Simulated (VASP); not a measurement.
Runs of VASP 6.6.1 on KZnF3. The structure is cubic, space group Pm-3m (No. 221). Conventional cell: a = 4.046 Å, b = 4.046 Å, c = 4.046 Å, α = 90.00°, β = 90.00°, γ = 90.00°. K (site symmetry m-3m) has 12 F at 2.86 Å and 8 Zn at 3.50 Å within 3.8 Å. Within 2.7 Å of Zn (site symmetry m-3m) lie 6 F at 2.02 Å. F (site symmetry 4/mmm) has 2 Zn at 2.02 Å within 2.7 Å. 

```csv
level,k mesh,cutoff (eV),gap on the mesh (eV),pressure (GPa)
PBE,10 × 10 × 10,600,3.80,5.1
r2SCAN,4 × 4 × 4,660,4.59,0.2
PBE,4 × 4 × 4,600,3.80,5.1
PBEsol,4 × 4 × 4,600,(a),0.8
PBE,8 × 8 × 8,600,3.80,5.1
```

Alike in all rows: task single point; potentials or basis VASP PAW PBE potentials, release 64 (K_sv, Zn, F); no spin polarisation; cell as given; smearing gaussian 0.01 eV.

**Question.** Estimate the missing entries.

**Answer.** (a) 3.65.

Caveats: the cell stands under pressure (at least some runs); the PAW data sets were made with another functional, which shifts forces and pressure a little (at least some runs).

A k mesh can miss the band edges.

Wall times with 5 atoms in the input: PBEsol single point, 21 s; PBE single point (3 runs), 21 to 94 s each; r2SCAN single point, 2.3 min. They ran on one MPI rank of AMD EPYC 7R43 (Zen 3). Launch command: `mpirun -np 1 vasp_std > vasp.out`. Each time covers all that its run computed. The hosts were shared, so the times are rough.
